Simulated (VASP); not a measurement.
**CsI: single point with PBE**

Crystal: CsI.

```
Cs I
1.0
     0.00000    0.00000    9.16374
     9.16374    0.00000    0.00000
     0.00000    9.16374    0.00000
Cs I
8 8
Direct
  0.99930 0.01330 0.98955
  0.49729 0.01079 0.00831
  0.00182 0.01247 0.49393
  0.50847 0.01148 0.50915
  0.01301 0.49547 0.98446
  0.50464 0.50249 0.99305
  0.99665 0.48920 0.50985
  0.50581 0.48983 0.49520
  0.25164 0.24261 0.26650
  0.74916 0.23878 0.25976
  0.24644 0.26012 0.76106
  0.73977 0.24411 0.74021
  0.24644 0.73910 0.24199
  0.74797 0.75449 0.24954
  0.25352 0.74911 0.75157
  0.73681 0.74546 0.74666
```

This cell differs from its parent crystal: dynamics (nvt nose hoover) at 450 K, volume x 1.01, from the last frame before.

```yaml
Program: VASP 6.6.1
Task: single point
Functional: PBE
Potentials_or_basis: VASP PAW PBE potentials, release 64 (Cs_sv, I)
Cutoff: 400 eV
k_mesh: 1 × 1 × 1
Occupations: fermi-dirac, width 0.0388 eV
Spin: no spin polarisation
Dipole_correction: no
Further_INCAR_settings: ALGO = Normal; EDIFF = 1e-06; NBANDS = 78
```

- Pressure: 1.6 GPa
- Largest force: 0.332 eV/Å

Forces in eV/Å, atoms in the order of the input:
```
Cs  -0.196  0.081 -0.016
Cs  -0.150  0.013 -0.008
Cs  -0.259  0.034  0.034
Cs  -0.263 -0.084 -0.135
Cs   0.190  0.224 -0.155
Cs   0.073  0.103  0.027
Cs   0.212 -0.143  0.027
Cs   0.211 -0.049 -0.074
I    0.034 -0.095 -0.020
I    0.143 -0.180  0.063
I   -0.105 -0.059  0.062
I    0.047  0.176  0.119
I    0.001  0.009 -0.035
I   -0.029 -0.010  0.039
I    0.090 -0.066 -0.062
I    0.002  0.047  0.137
```

Levels at points of the mesh, in eV from the Fermi level:
```csv
k point,band 61,band 62,band 63,band 64,band 65,band 66,band 67,band 68
"(0.00, 0.00, 0.00)",-1.09,-1.06,-1.00,-0.96,2.69,3.02,3.04,3.07
```

Wall time 100 s on 1 thread of Intel Xeon 8259CL, with other jobs on the host, peak memory 0.46 GiB.

Caveat: the k points lie up to 0.69 Å⁻¹ apart; the atoms stand as in a frame of molecular dynamics; spin-orbit coupling is left out, which moves the levels of the heavy elements.
